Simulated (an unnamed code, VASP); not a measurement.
Two plane-wave programs on Zr

```
CELL_PARAMETERS angstrom
-1.79085 1.79085 1.79085
1.79085 -1.79085 1.79085
1.79085 1.79085 -1.79085
ATOMIC_POSITIONS crystal
Zr 0.00000 0.00000 0.00000
```

Alike in both runs: task single point; functional PBE; dispersion D3(BJ); k mesh 8 × 8 × 8; occupations gaussian, width 0.1 eV; no spin polarisation.

|  | VASP | unnamed code |
| --- | --- | --- |
| version | VASP 6.6.1 | unnamed code |
| potentials or method | VASP PAW PBE potentials, release 64 (Zr_sv) | scalar-relativistic, plane waves, PAW |
| plane-wave cutoff (eV) | 500 | 420 |
| valence electrons in the cell | 12 | 12 |

The unnamed code gave:

```
gap on the k mesh at the Fermi level (eV) : none
pressure (GPa)                            : -3.9
```

Which values does VASP return?

gap on the k mesh at the Fermi level (eV): none; pressure (GPa): -3.8.

A gap of «none» marks a metal or a gap that the smearing closes.

Cost of the runs:

|  | VASP | unnamed code |
| --- | --- | --- |
| wall time | not given | 0.35 s |
| run on | 1 core | 2 threads |
| processor | AMD EPYC 7R13 (Zen 3) | Intel Xeon 6975P-C (Granite Rapids) |
| launch command | `mpirun -np 1 vasp_std > vasp.out` | `dft run input.yaml --threads 2 --pin off --max-ram 5120MiB --backend cpu --events-out ev --progress --plain --runs-dir out` |

Each time is that of a single run on a host shared with other jobs, which can slow it. A run may also have computed things that aren't shown. The unnamed code was a development build.
